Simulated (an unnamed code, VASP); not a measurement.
ReP2: VASP beside the unnamed code

The input INCAR:

```
ALGO = Normal
EDIFF = 1E-6
EDIFFG = -0.005
ENCUT = 600
GGA = PE
IBRION = 2
ISIF = 3
ISMEAR = -1
LASPH = True
LCHARG = False
LREAL = False
LWAVE = False
NELM = 100
NSW = 100
PREC = Accurate
SIGMA = 0.08
```

KPOINTS

```
k-points
0
Gamma
  12 12 7
```

File POSCAR:

```
ReP2
1.0
    3.4195306558      0.0000000000      0.0000000000
   -1.7097653279      2.9614004169      0.0000000000
    0.0000000000      0.0000000000      5.4712490492
Re P
1 2
Direct
    0.0000000000      0.0000000000      0.0000000000
    0.3333333333      0.6666666667      0.2500000000
    0.6666666667      0.3333333333      0.7500000000
```

Input for the unnamed code:

```yaml
crystal:
  lattice:
    - [3.4195306558, 0.0, 0.0]
    - [-1.7097653279, 2.9614004169, 0.0]
    - [0.0, 0.0, 5.4712490492]
  atoms:
    - { symbol: Re, position: [0.0, 0.0, 0.0] }
    - { symbol: P, position: [0.3333333333, 0.6666666667, 0.25] }
    - { symbol: P, position: [0.6666666667, 0.3333333333, 0.75] }
kpoints:
  mp_grid: { grid: [12, 12, 7] }
scf:
  occupations: { method: fermi_dirac, width: 0.08 }
hamiltonian:
  xc: pbe
  pseudopotentials: { kind: paw }
output:
  forces: true
  stress: true
relax:
  f_tol: 0.005
  max_steps: 80
  cell: {}
```

Alike in both runs: task relaxation of cell and atoms; functional PBE; k mesh 12 × 12 × 7; occupations fermi-dirac, width 0.08 eV; no spin polarisation.

|  | VASP | unnamed code |
| --- | --- | --- |
| version | VASP 6.6.1 | unnamed code |
| potentials or method | VASP PAW PBE potentials, release 64 (Re, P) | PAW with the unnamed code's default frozen-core files, scalar-relativistic |
| plane-wave cutoff (eV) | 600 | 420 |
| valence electrons in the cell | 17 | 25 |

The unnamed code gave:

| Quantity | Value |
| --- | --- |
| relaxed volume (Å³/atom) | 14.18 |
| relaxed cell length with the largest relative difference (Å) | 5.150 |

Question: What did VASP give for the same quantities?

Answer: Relaxed volume (Å³/atom): 14.18; relaxed cell length with the largest relative difference (Å): 5.147.

VASP's potentials hold 17 valence electrons a cell and the unnamed code's 25, so a difference there can come from the potentials and not from the codes.

Neither program's run includes spin-orbit coupling. Noted on VASP's run: the volume moved by over 15 %.
